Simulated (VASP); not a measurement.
Ga4SeS3:

```
Ga Se S
1.0
     3.63266    0.00000    0.00000
    -1.81633    3.14597    0.00000
     0.00000    0.00000   16.19030
Ga Se S
4 1 3
Direct
  0.33333 0.66667 0.32645
  0.66667 0.33333 0.82645
  0.66667 0.33333 0.67355
  0.33333 0.66667 0.17355
  0.33333 0.66667 0.89315
  0.66667 0.33333 0.39315
  0.66667 0.33333 0.10685
  0.33333 0.66667 0.60685
```

* Program: VASP 6.6.1
* Task: relaxation of cell and atoms
* Functional: PBEsol
* Dispersion: D3(BJ)
* Potentials or basis: VASP PAW PBE potentials, release 64 (Ga_d, Se, S)
* Cutoff: 500 eV
* k mesh: 6 × 6 × 2
* Occupations: gaussian, width 0.1 eV
* Spin: no spin polarisation

At the start: pressure -1.8 GPa; volume 23.13 Å³/atom.

Problem. How do energy, volume and symmetry change on relaxing?

Solution. Over 16 steps the energy falls by 30.5 meV/atom and the volume is 20.98 Å³/atom (-9.3 %); space group P3m1 (No. 156, to 0.1 Å) before and after.

The path:
| step | energy change (eV) | largest force (eV/Å) | pressure (GPa) | volume (Å³) |
| --- | --- | --- | --- | --- |
| 1 | 0.0000 | 1.5306 | -1.80 | 185.03 |
| 2 | -0.1510 | 0.4492 | -0.01 | 178.16 |
| 3 | -0.1513 | 0.4076 | 0.08 | 177.85 |
| 4 | -0.1703 | 0.2905 | -0.16 | 177.47 |
| 5 | -0.1733 | 0.3433 | -0.29 | 177.25 |
| 6 | -0.1855 | 0.2417 | -0.08 | 175.88 |
| 7 | -0.1970 | 0.2329 | 0.47 | 172.67 |
| 8 | -0.2038 | 0.2051 | 0.31 | 172.43 |
| 9 | -0.2142 | 0.3191 | -0.20 | 171.71 |
| 10 | -0.2229 | 0.2033 | -0.15 | 171.15 |
| 11 | -0.2344 | 0.2190 | 0.11 | 169.44 |
| 12 | -0.2388 | 0.1700 | -0.08 | 169.36 |
| 13 | -0.2406 | 0.1485 | -0.36 | 169.23 |
| 14 | -0.2436 | 0.1100 | -0.02 | 167.91 |
| 15 | -0.2437 | 0.1132 | 0.04 | 167.75 |
| 16 | -0.2443 | 0.0379 | -0.09 | 167.83 |

Final structure:
```xyz
8
Lattice="3.5815 0.0000 0.0000 -1.7907 3.1017 0.0000 0.0000 0.0000 15.1081" Properties=species:S:1:pos:R:3 pbc="T T T"
Ga    0.0000    2.0678    4.9944
Ga    1.7907    1.0339   12.4891
Ga    1.7907    1.0339   10.0742
Ga    0.0000    2.0678    2.5764
Se    0.0000    2.0678   13.7264
S     1.7907    1.0339    6.0629
S     1.7907    1.0339    1.5057
S     0.0000    2.0678    9.0032
```

Caveat: the PAW data sets were made with another functional, which shifts forces and pressure a little; the relaxation stopped at a loose force limit of 0.05 eV/Å, so its end isn't a converged minimum.

Timing: the PBEsol+D3(BJ) cell relaxation behind this (8 atoms in its input) took 20 min of wall time on one MPI rank of virtual AMD Turin. The command was `mpirun -np 1 vasp_std > vasp.out`. The host was shared with other jobs.
